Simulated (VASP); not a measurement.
# BaTiO3 (Pm-3m) in VASP: notebook

The runs below take BaTiO3 through electric field gradients, with LDA.

Program: VASP 6.6.1. These are calculated values, not measurements. Logs are shortened: lines on timing, memory, paths and dates and some standing lists are left out, and cuts for length are marked.

## Step 1: The cell of the first run

The structure is cubic, space group Pm-3m (No. 221). The conventional cell has a = 3.994 Å, b = 3.994 Å, c = 3.994 Å, α = 90.00°, β = 90.00°, γ = 90.00°. Within 3.7 Å of Ba (site symmetry m-3m) lie 12 O at 2.82 Å and 8 Ti at 3.46 Å. Ti (site symmetry m-3m) has 6 O at 2.00 Å within 2.6 Å. O (site symmetry 4/mmm) has 2 Ti at 2.00 Å within 2.6 Å.

## Step 2: Electric field gradients, LDA (12.74 Å³/atom)

Input file INCAR:

```
PREC = Accurate
ENCUT = 1000
EDIFF = 1E-8
ISMEAR = -1
SIGMA = 0.05
LREAL = False
LASPH = True
NELM = 120
ALGO = Normal
ISIF = 2
LWAVE = False
LCHARG = False
LEFG = True
NBANDS = 28
GGA_COMPAT = False
```

Input file KPOINTS:

```
Automatic mesh
0
Gamma
  8 8 8
```

Input file POSCAR:

```
BaTiO3
1.0
    3.9938975588      0.0000000000      0.0000000000
    0.0000000000      3.9938975588      0.0000000000
    0.0000000000      0.0000000000      3.9938975588
Ba Ti O
1 1 3
Direct
    0.5000000000      0.5000000000      0.5000000000
    0.0000000000      0.0000000000      0.0000000000
    0.5000000000      0.0000000000      0.0000000000
    0.0000000000      0.5000000000      0.0000000000
    0.0000000000      0.0000000000      0.5000000000
```

Potentials or basis: VASP PAW LDA potentials, release 64 (Ba_sv, Ti_sv, O_h).

Started as:

```
cat potpaw_LDA.64/Ba_sv/POTCAR potpaw_LDA.64/Ti_sv/POTCAR potpaw_LDA.64/O_h/POTCAR > POTCAR
mpirun -np 1 vasp_std > vasp.out
```

OUTCAR:

```text
PREC = Accurate
   ENCUT = 1000
   EDIFF = 1E-8
   ISMEAR = -1
   LREAL = False
   LASPH = True
   NELM = 120
   ISIF = 2

 ion  position               nearest neighbor table
   1  0.500  0.500  0.500-   3 2.82   4 2.82   5 2.82   3 2.82   4 2.82   3 2.82   5 2.82   3 2.82
                             4 2.82   5 2.82   4 2.82   5 2.82   2 3.46   2 3.46   2 3.46   2 3.46
   2  0.000  0.000  0.000-   3 2.00   4 2.00   5 2.00   5 2.00   4 2.00   3 2.00   1 3.46   1 3.46
                             1 3.46   1 3.46   1 3.46   1 3.46   1 3.46   1 3.46
   3  0.500  0.000  0.000-   2 2.00   2 2.00   1 2.82   1 2.82   1 2.82   1 2.82
   4  0.000  0.500  0.000-   2 2.00   2 2.00   1 2.82   1 2.82   1 2.82   1 2.82
   5  0.000  0.000  0.500-   2 2.00   2 2.00   1 2.82   1 2.82   1 2.82   1 2.82

  LATTYP: Found a simple cubic cell.
 ALAT       =     3.9938975588

  Lattice vectors:

 A1 = (   3.9938975588,   0.0000000000,   0.0000000000)
 A2 = (   0.0000000000,   3.9938975588,   0.0000000000)
 A3 = (   0.0000000000,   0.0000000000,   3.9938975588)

Analysis of symmetry for initial positions (statically):
=====================================================================
 Subroutine PRICEL returns:
 Original cell was already a primitive cell.

 Routine SETGRP: Setting up the symmetry group for a
 simple cubic supercell.

 Subroutine GETGRP returns: Found 48 space group operations
 (whereof 48 operations were pure point group operations)
 out of a pool of 48 trial point group operations.

The static configuration has the point symmetry O_h .

Analysis of symmetry for dynamics (positions and initial velocities):
=====================================================================
 Subroutine PRICEL returns:
 Original cell was already a primitive cell.

 Routine SETGRP: Setting up the symmetry group for a
 simple cubic supercell.

 Subroutine GETGRP returns: Found 48 space group operations
 (whereof 48 operations were pure point group operations)
 out of a pool of 48 trial point group operations.

The dynamic configuration has the point symmetry O_h .

 Subroutine INISYM returns: Found 48 space group operations
 (whereof 48 operations are pure point group operations),
 and found     1 'primitive' translations

----------------------------------------------------------------------------------------

                                     Primitive cell

  volume of cell :      63.7075

  direct lattice vectors                    reciprocal lattice vectors
     3.993897559  0.000000000  0.000000000     0.250381985  0.000000000  0.000000000
     0.000000000  3.993897559  0.000000000     0.000000000  0.250381985  0.000000000
     0.000000000  0.000000000  3.993897559     0.000000000  0.000000000  0.250381985

  length of vectors
     3.993897559  3.993897559  3.993897559     0.250381985  0.250381985  0.250381985

  position of ions in fractional coordinates (direct lattice)
     0.500000000  0.500000000  0.500000000
     0.000000000  0.000000000  0.000000000
     0.500000000  0.000000000  0.000000000
     0.000000000  0.500000000  0.000000000
     0.000000000  0.000000000  0.500000000

  ion indices of the primitive-cell ions
   primitive index   ion index
                 1           1
                 2           2
                 3           3
                 4           4
                 5           5

----------------------------------------------------------------------------------------

 KPOINTS: Automatic mesh

Automatic generation of k-mesh.
 Grid dimensions read from file:
 generate k-points for:    8    8    8

 Generating k-lattice:

  Cartesian coordinates                     Fractional coordinates (reciprocal lattice)
     0.031297748  0.000000000  0.000000000     0.125000000  0.000000000  0.000000000
     0.000000000  0.031297748  0.000000000     0.000000000  0.125000000  0.000000000
     0.000000000  0.000000000  0.031297748     0.000000000  0.000000000  0.125000000

  Length of vectors
     0.031297748  0.031297748  0.031297748

  Shift w.r.t. Gamma in fractional coordinates (k-lattice)
     0.000000000  0.000000000  0.000000000

 Subroutine IBZKPT returns following result:
 ===========================================

 Found     35 irreducible k-points:

 Following reciprocal coordinates:
            Coordinates               Weight
  0.000000  0.000000  0.000000      1.000000
  0.125000  0.000000  0.000000      6.000000
  0.250000  0.000000  0.000000      6.000000
  0.375000  0.000000  0.000000      6.000000
  0.500000  0.000000  0.000000      3.000000
  0.125000  0.125000  0.000000     12.000000
[... 16 lines left out ...]
  0.375000  0.375000  0.125000     24.000000
  0.500000  0.375000  0.125000     24.000000
 [... further k-points ...]
   k-points           NKPTS =     35   k-points in BZ     NKDIM =     35   number of bands    NBANDS=     28
   number of dos      NEDOS =    301   number of ions     NIONS =      5
   total plane-waves  NPLWV =  74088
   dimension x,y,z NGX =    42 NGY =   42 NGZ =   42
   dimension x,y,z NGXF=    84 NGYF=   84 NGZF=   84
   ions per type =               1   1   3
   NGX,Y,Z   is equivalent  to a cutoff of  17.48, 17.48, 17.48 a.u.
   NGXF,Y,Z  is equivalent  to a cutoff of  34.96, 34.96, 34.96 a.u.
 SYSTEM =  unknown system
   PREC   = accura    normal or accurate (medium, high low for compatibility)
   ISTART =      0    job   : 0-new  1-cont  2-samecut
   ICHARG =      2    charge: 1-file 2-atom 10-const
   ISPIN  =      1    spin polarized calculation?
   LNONCOLLINEAR =      F non collinear calculations
   LSORBIT =      F    spin-orbit coupling
   LASPH  =      T    aspherical Exc in radial PAW
   ENCUT  = 1000.0 eV  73.50 Ry    8.57 a.u.  10.30 10.30 10.30*2*pi/ulx,y,z
   NELM   =    120;   NELMIN=  2; NELMDL= -5     # of ELM steps
   EDIFF  = 0.1E-07   stopping-criterion for ELM
   LREAL  =      F    real-space projection
   EDIFFG = 0.1E-06   stopping-criterion for IOM
   NSW    =      0    number of steps for IOM
   IBRION =     -1    ionic relax: 0-MD 1-quasi-New 2-CG
   NFREE  =      0    steps in history (QN), initial steepest desc. (CG)
   ISIF   =      2    stress and relaxation
   ISYM   =      2    0-nonsym 1-usesym 2-fastsym
   POTIM  = 0.5000    time-step for ionic-motion
   TEBEG  =    0.0;   TEEND  =   0.0 temperature during run
   PSTRESS=    0.0 pullay stress
   NELECT =      40.0000    total number of electrons
   NUPDOWN=      -1.0000    fix difference up-down
   EMIN   =  10.00;   EMAX   =-10.00  energy-range for DOS
   EFERMI =   0.00;   METHOD = LEGACY
   ISMEAR =    -1;   SIGMA  =   0.05  broadening in eV -4-tet -1-fermi 0-gaus
   EFERMI_NEDOS =   21; number of points for ismear=-14 and -15
   IALGO  =     38    algorithm
   IMIX   =      4    mixing-type and parameters
     AMIX     =   0.40;   BMIX     =  1.00
     AMIX_MAG =   1.60;   BMIX_MAG =  1.00
  volume/ion in A,a.u.               =      12.74        85.98
  Fermi-wavevector in a.u.,A,eV,Ry     =   1.401838  2.649090 26.737496  1.965150
  Thomas-Fermi vector in A             =   2.524660
   LORBIT       =      0    0 simple, 1 ext, 2 COOP (PROOUT), +10 PAW based schemes
   GGA     = CA    functional components
   LHFCALC =     F    Hartree Fock is set to
   AEXX    =    0.0000 exact exchange contribution
   IVDW    =     0    specifies the selected vdW correction
   LEPSILON=     F    determine dielectric tensor
   LRPA    =     F    only Hartree local field effects (RPA)
 non-spin polarized calculation
  energy-cutoff  :     1000.00
  volume of cell :       63.71
 maximum number of plane-waves:      4632
 NGX is ok and might be reduce to    42

 number of electron      40.0000003 magnetization

 Free energy of the ion-electron system (eV)
  ---------------------------------------------------
  ext. energy  EPLUGINS =         0.00000000
  ---------------------------------------------------
  free energy    TOTEN  =       -44.14681584 eV

  energy without entropy =      -44.14681583  energy(sigma->0) =      -44.14681583

 E-fermi :   4.7892     XC(G=0): -11.7756

 val. band max:        3.9366884626   @ k =   0.5000   0.5000   0.5000
 cond. band min:       5.6102248451   @ k =   0.0000   0.0000   0.0000
 fundamental gap:      1.6735363825
 Fermi energy:         4.7891636492

 k-point     1 :       0.0000    0.0000    0.0000
  band No.  band energies     occupation
      1     -51.9192      2.00000
      2     -28.5369      2.00000
      3     -28.5369      2.00000
      4     -28.5369      2.00000
      5     -20.7016      2.00000
      6     -12.6560      2.00000
[... 20 lines left out ...]
     27       8.8407      0.00000
     28      11.2120      0.00000

 k-point     2 :       0.1250    0.0000    0.0000
  band No.  band energies     occupation
      1     -51.9191      2.00000
      2     -28.5451      2.00000
      3     -28.5366      2.00000
      4     -28.5366      2.00000
      5     -20.6832      2.00000
      6     -12.6672      2.00000
[... 20 lines left out ...]
     27       9.1575      0.00000
     28      11.5905      0.00000

 k-point     3 :       0.2500    0.0000    0.0000
  band No.  band energies     occupation
      1     -51.9187      2.00000
      2     -28.5648      2.00000
      3     -28.5358      2.00000
      4     -28.5358      2.00000
      5     -20.6384      2.00000
      6     -12.7454      2.00000
[... 616 lines left out ...]
      3     -28.5807      2.00000
      4     -28.5411      2.00000
      5     -20.5063      2.00000
      6     -12.3904      2.00000
[... 20 lines left out ...]
     27      12.1838      0.00000
     28      12.8311      0.00000

 k-point    24 :       0.5000    0.3750    0.1250
  band No.  band energies     occupation
      1     -51.9170      2.00000
      2     -28.5887      2.00000
      3     -28.5804      2.00000
      4     -28.5407      2.00000
      5     -20.4934      2.00000
      6     -12.3305      2.00000
[... 20 lines left out ...]
     27      12.0906      0.00000
     28      12.9512      0.00000

 [... further k-points ...]

------------------------ aborting loop because EDIFF is reached ----------------------------------------

  FORCE on cell =-STRESS in cart. coord.  units (eV):
  Direction    XX          YY          ZZ          XY          YZ          ZX
  --------------------------------------------------------------------------------------
  -------------------------------------------------------------------------------------
  Total       -2.2731242     -2.2731242     -2.2731242     -0.0000000      0.0000000      0.0000000
  in kB      -57.1666823    -57.1666823    -57.1666823     -0.0000000      0.0000000      0.0000000
  external PRESSURE =     -57.1666823 kB  Pullay stress =       0.0000000 kB

 VOLUME and BASIS-vectors are now :
 -----------------------------------------------------------------------------
  energy-cutoff  :     1000.00
  volume of cell :       63.71
      direct lattice vectors                 reciprocal lattice vectors
     3.993897559  0.000000000  0.000000000     0.250381985  0.000000000  0.000000000
     0.000000000  3.993897559  0.000000000     0.000000000  0.250381985  0.000000000
     0.000000000  0.000000000  3.993897559     0.000000000  0.000000000  0.250381985

 POSITION                                       TOTAL-FORCE (eV/Angst)
 -----------------------------------------------------------------------------------
      1.99695      1.99695      1.99695         0.000000      0.000000      0.000000
      0.00000      0.00000      0.00000         0.000000      0.000000      0.000000
      1.99695      0.00000      0.00000         0.000000      0.000000      0.000000
      0.00000      1.99695      0.00000         0.000000      0.000000      0.000000
      0.00000      0.00000      1.99695         0.000000      0.000000      0.000000
 -----------------------------------------------------------------------------------
    total drift:                                0.000000      0.000000     -0.000000

  FREE ENERGIE OF THE ION-ELECTRON SYSTEM (eV)
  ---------------------------------------------------
  free  energy   TOTEN  =       -44.1468158369 eV

  energy  without entropy=      -44.1468158323  energy(sigma->0) =      -44.14681583

 Electric field gradients (V/A^2)
---------------------------------------------------------------------
 ion       V_xx      V_yy      V_zz      V_xy      V_xz      V_yz
---------------------------------------------------------------------
   1       0.000    -0.000    -0.000    -0.000    -0.000     0.000
   2       0.000     0.000     0.000    -0.000     0.000     0.000
   3      20.849   -10.425   -10.425    -0.000     0.000     0.000
   4     -10.425    20.849   -10.425    -0.000     0.000     0.000
   5     -10.425   -10.425    20.849    -0.000     0.000     0.000
---------------------------------------------------------------------

 Electric field gradients after diagonalization (V/A^2)
 (convention: |V_zz| > |V_xx| > |V_yy|)
----------------------------------------------------------------------
 ion       V_xx      V_yy      V_zz     asymmetry (V_yy - V_xx)/ V_zz
----------------------------------------------------------------------
   1       0.000    -0.000    -0.000       0.205
   2       0.000     0.000     0.000      -0.033
   3     -10.425   -10.425    20.849       0.000
   4     -10.425   -10.425    20.849       0.000
   5     -10.425   -10.425    20.849       0.000
----------------------------------------------------------------------

           NMR quadrupolar parameters

 Cq : quadrupolar parameter    Cq=e*Q*V_zz/h
 eta: asymmetry parameters     (V_yy - V_xx)/ V_zz
 Q  : nuclear electric quadrupole moment in mb (millibarn)
----------------------------------------------------------------------
 ion       Cq(MHz)       eta       Q (mb)
----------------------------------------------------------------------
   1      -0.000       0.205       1.000
   2       0.000      -0.033       1.000
   3       0.050       0.000       1.000
   4       0.050       0.000       1.000
   5       0.050       0.000       1.000
----------------------------------------------------------------------
```

It took 3.6 min on 1 thread of AMD EPYC 7R13 (Zen 3), shared host; peak memory 0.3 GiB.

Results:

- Free energy: -44.1468 eV
- Pressure: -5.7 GPa
- Band gap on the k mesh: 1.67 eV (least direct gap 1.81 eV)
- Largest electric field gradient by atom: Ba +0.0; Ti +0.0; O +20.8 V/Å²

Levels at points of the mesh, in eV from the valence-band top:
```
           k point  band 18  band 19  band 20  band 21  band 22  band 23
(0.00, 0.00, 0.00)    -0.13    -0.13    -0.13     1.67     1.67     1.67
(0.50, 0.00, 0.00)    -1.87    -0.72    -0.72     1.84     3.49     3.49
(0.50, 0.50, 0.00)    -0.86    -0.86    -0.09     3.50     3.50     3.91
(0.50, 0.50, 0.50)     0.00     0.00     0.00     4.19     4.19     4.19
```

Electric field gradients, principal values (V/Å²):
```
atom    least   middle  greatest (by size)
1 Ba    0.000    0.000               0.000
2 Ti    0.000    0.000               0.000
 3 O  -10.425  -10.425              20.849
 4 O  -10.425  -10.425              20.849
 5 O  -10.425  -10.425              20.849
```

Caveat: the cell stands under tension; without QUAD_EFG the Cq values of the log hold for a quadrupole moment of 1 mb, not for the nuclei; spin-orbit coupling is left out, which moves the levels of the heavy elements. A k mesh can miss the band edges.

(Part 1 of 2 ends here.)
